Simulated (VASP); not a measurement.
Write the native input for VASP 6.6.1 that does the following.

- Task: single point
- Functional: PBE
- Potentials or basis: VASP PAW PBE potentials, release 64 (Sr_sv, Cl)
- Cutoff: 520 eV
- k mesh: 6 × 6 × 6
- Occupations: fermi-dirac, width 0.02 eV
- Spin: no spin polarisation
- Dipole correction: no
- Further INCAR settings: ALGO = Normal; EDIFF = 1e-06; NBANDS = 19

The structure of SrCl2 lies in POSCAR:

```
SrCl2
1.0
    0.0000000000      3.4214021507      3.4976509413
    3.4976509413      0.0000000000      3.4976509413
    3.4976509413      3.4214021507      0.0000000000
Sr Cl
1 2
Direct
    0.0000000000      0.0000000000      0.0000000000
    0.2500000000      0.2500000000      0.2500000000
    0.7500000000      0.7500000000      0.7500000000
```

This cell differs from its parent crystal: uniaxial y strain -2.2%.

The input as run:

INCAR

```
SYSTEM = SrCl2
PREC = Accurate
ENCUT = 520
EDIFF = 1E-6
ISMEAR = -1
SIGMA = 0.02
LREAL = .FALSE.
LASPH = .TRUE.
NELM = 80
ALGO = Normal
ISIF = 2
LWAVE = .FALSE.
LCHARG = .FALSE.
GGA = PE
NBANDS = 19
```

KPOINTS

```
regular mesh
0
G
  6 6 6
  0 0 0
```

Potentials or basis: VASP PAW PBE potentials, release 64 (Sr_sv, Cl).

Launch:

```sh
$ cat potpaw_PBE.64/Sr_sv/POTCAR potpaw_PBE.64/Cl/POTCAR > POTCAR
$ mpirun -np 1 vasp_std > vasp.out
```

Results of the run:

The pressure is 1.6 GPa and the band gap on the k mesh is 5.28 eV (least direct gap 5.40 eV).

Caveat: the cell differs from its parent crystal (uniaxial y strain -2.2%).

It took 40 s on 1 thread of AMD EPYC 7R13 (shared host), peak memory 0.24 GiB.
